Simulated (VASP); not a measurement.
## W: elastic constants with PBE

The system is W.

```
W
1.0
    -1.58234    1.58234    1.58234
     1.58234   -1.58234    1.58234
     1.58234    1.58234   -1.58234
W
1
Direct
  0.00000 0.00000 0.00000
```

```json
{
 "Program": "VASP 6.6.1",
 "Task": "elastic constants",
 "Functional": "PBE",
 "Potentials or basis": "VASP PAW PBE potentials, release 64 (W_sv)",
 "Cutoff": "600 eV",
 "k mesh": "9 × 9 × 9",
 "Occupations": "fermi-dirac, width 0.05 eV",
 "Spin": "no spin polarisation",
 "Dipole correction": "no",
 "Ions in elastic constants": "relaxed",
 "Further INCAR settings": "ALGO = Normal; EDIFF = 1e-08; NBANDS = 13; IBRION = 6; POTIM = 0.015; NSW = 1; ISIF = 3"
}
```

```yaml
Elastic_constants_C11_C12_C44: 510, 242, 118 GPa
Voigt_bulk_modulus: 331 GPa
```

Elastic tensor in Voigt notation (GPa, in the Cartesian axes of the cell as first typed):
```
510 242 242   0   0   0
242 510 242   0   0   0
242 242 510   0   0   0
  0   0   0 118   0   0
  0   0   0   0 118   0
  0   0   0   0   0 118
```

Clamped-ion elastic tensor (GPa):
```
510 242 242   0   0   0
242 510 242   0   0   0
242 242 510   0   0   0
  0   0   0 118   0   0
  0   0   0   0 118   0
  0   0   0   0   0 118
```

It took 100 s on 1 thread of Intel(R) Xeon(R) 6975P-C (Granite Rapids) (shared host), peak memory 0.21 GiB.

On the elastic constants: the cell is under a pressure of 6.0 GPa, the mean of the first three numbers on the first "in kB" line of OUTCAR. By convention, VASP's IBRION = 6 tables give the curvature of the energy in logarithmic strain, while the moduli and stability follow from the slopes of stress against strain. In a stressed cell the two differ by the pressure in the nine constants of the upper-left block (C11, C12, …, C33). So 6.0 GPa was added to those nine, and the others, such as C44, are unchanged. That makes C11 510 GPa in place of 504, and the Voigt bulk modulus 331 GPa in place of 325.

Caveat: the cell is under stress, which shifts elastic constants.
